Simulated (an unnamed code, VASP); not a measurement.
# Two plane-wave programs on SiNi

```
CELL_PARAMETERS angstrom
-5.13841 3.39706 5.59850
5.13841 -3.39706 5.59850
5.13841 3.39706 -5.59850
ATOMIC_POSITIONS crystal
Si 0.16792 0.20337 0.78545
Si 0.16792 0.70337 0.28545
Si 0.66792 0.20337 0.28545
Si 0.66792 0.70337 0.78545
Si 0.33208 0.29663 0.21455
Si 0.33208 0.79663 0.71455
Si 0.83208 0.29663 0.71455
Si 0.83208 0.79663 0.21455
Si 0.33208 0.11753 0.53545
Si 0.33208 0.61753 0.03545
Si 0.83208 0.11753 0.03545
Si 0.83208 0.61753 0.53545
Si 0.16792 0.38247 0.46455
Si 0.16792 0.88247 0.96455
Si 0.66792 0.38247 0.96455
Si 0.66792 0.88247 0.46455
Ni 0.46929 0.09849 0.87920
Ni 0.46929 0.59849 0.37920
Ni 0.96929 0.09849 0.37920
Ni 0.96929 0.59849 0.87920
Ni 0.03071 0.40151 0.12080
Ni 0.03071 0.90151 0.62080
Ni 0.53071 0.40151 0.62080
Ni 0.53071 0.90151 0.12080
Ni 0.03071 0.40992 0.62920
Ni 0.03071 0.90992 0.12920
Ni 0.53071 0.40992 0.12920
Ni 0.53071 0.90992 0.62920
Ni 0.46929 0.09008 0.37080
Ni 0.46929 0.59008 0.87080
Ni 0.96929 0.09008 0.87080
Ni 0.96929 0.59008 0.37080
```

Alike in both runs: task single point; functional PBE; k mesh 2 × 2 × 2; occupations methfessel-paxton of order 1, width 0.1 eV; no spin polarisation.

```csv
,VASP,unnamed code
version,VASP 6.6.1,unnamed code
potentials or method,"VASP PAW PBE potentials, release 64 (Si, Ni)",plane-wave PAW DFT
plane-wave cutoff (eV),520,420
valence electrons in the cell,224,352
```

```tsv
	VASP	unnamed code	unnamed code less VASP
pressure (GPa)	0.1	0.1	-0.06
traceless stress, the component that is largest in VASP (GPa)	2.82	2.76	-0.060
rms of the force components (eV/Å)	0.045	0.042	-0.0022
```

Atom by atom the forces differ by 0.006 eV/Å (rms over components). The functional is the same, so the differences come from potentials, cutoffs and numerics. VASP's potentials hold 224 valence electrons a cell and the unnamed code's 352, so a difference there can come from the potentials and not from the codes.

The k mesh is coarse, so the values compare programs but aren't converged.

Time and hardware:

- unnamed code: 48 s of wall time on 1 NVIDIA H100 GPU, with 2 threads of an AMD EPYC 7R13 (Zen 3).

Each run was timed once on a shared host, so it is rough. A run may also have computed things that aren't shown. The unnamed code was a development build. These times show the scale of the cost.
